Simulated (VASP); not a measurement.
# NaTa2PdF11: single point with PBE

NaTa2PdF11:

```
CELL_PARAMETERS angstrom
5.70186 -1.96218 4.90869
-0.79301 5.65690 0.00000
-2.16162 -1.96218 4.90869
ATOMIC_POSITIONS crystal
Na 0.00000 0.00000 0.00000
F 0.34790 0.73960 0.26080
F 0.65210 0.26040 0.73920
F 0.50000 0.50000 0.50000
F 0.69850 0.20330 0.22040
F 0.30150 0.79670 0.77960
F 0.99980 0.33440 0.33510
F 0.00020 0.66560 0.66490
F 0.30110 0.22070 0.20260
F 0.69890 0.77930 0.79740
F 0.10980 0.26620 0.73360
F 0.89020 0.73380 0.26640
Ta 0.23130 0.49930 0.50070
Ta 0.76870 0.50070 0.49930
Pd 0.50000 0.00000 0.00000
```

| Quantity | Value |
| --- | --- |
| Program | VASP 6.6.1 |
| Task | single point |
| Functional | PBE |
| Potentials or basis | VASP PAW PBE potentials, release 64 (Na_pv, F, Ta_pv, Pd) |
| Cutoff | 600 eV |
| k mesh | 3 × 4 × 4 |
| Occupations | tetrahedron |
| Spin | no spin polarisation |
| Dipole correction | no |
| Further INCAR settings | ALGO = Normal; EDIFF = 1e-06; NBANDS = 71 |

```json
{
  "Pressure": "3.2 GPa",
  "Largest force": "2.386 eV/Å",
  "Band gap on the k mesh": "zero (bands 58 and 59 overlap by 0.13 eV)"
}
```

Forces on the atoms (eV/Å):
```
Na   0.000  0.000  0.000
F   -1.447 -1.513  0.269
F    1.447  1.513 -0.269
F    0.000  0.000  0.000
F    0.113  0.788  2.250
F   -0.113 -0.788 -2.250
F   -0.075  0.093  0.110
F    0.075 -0.093 -0.110
F   -1.827  1.372  0.644
F    1.827 -1.372 -0.644
F   -0.381 -0.329  0.020
F    0.381  0.329 -0.020
Ta   1.598  0.940  0.241
Ta  -1.598 -0.940 -0.241
Pd   0.000  0.000  0.000
```

Stress tensor (GPa, compression positive):
```
 3.91  1.69  1.24
 1.69  3.83 -2.08
 1.24 -2.08  1.96
```

Levels at points of the mesh, in eV from the Fermi level:
```
           k point  band 54  band 55  band 56  band 57  band 58  band 59  band 60  band 61  band 62  band 63
(0.00, 0.00, 0.00)    -1.43    -1.38    -1.36    -0.23     0.00     0.10     0.35     0.56     0.69     1.06
(0.00, 0.50, 0.00)    -1.44    -1.42    -1.23    -0.35    -0.14    -0.01     0.46     0.51     0.64     1.11
(0.00, 0.00, 0.50)    -1.44    -1.42    -1.23    -0.35    -0.14    -0.01     0.46     0.51     0.64     1.11
(0.00, 0.50, 0.50)    -1.36    -1.28    -1.21    -0.21    -0.04     0.10     0.36     0.57     0.62     1.07
```

It took 55 min on 1 thread of Intel(R) Xeon(R) Platinum 8259CL CPU @ 2.50GHz (Skylake/Cascade Lake) (shared host), peak memory 0.66 GiB.

Caveat: the cell stands under pressure; spin-orbit coupling is left out, which moves the levels of the heavy elements; forces of over 1 eV/Å act on the atoms, so gaps and moduli don't describe the material at rest; tetrahedron occupations give inexact forces and stress in metals.
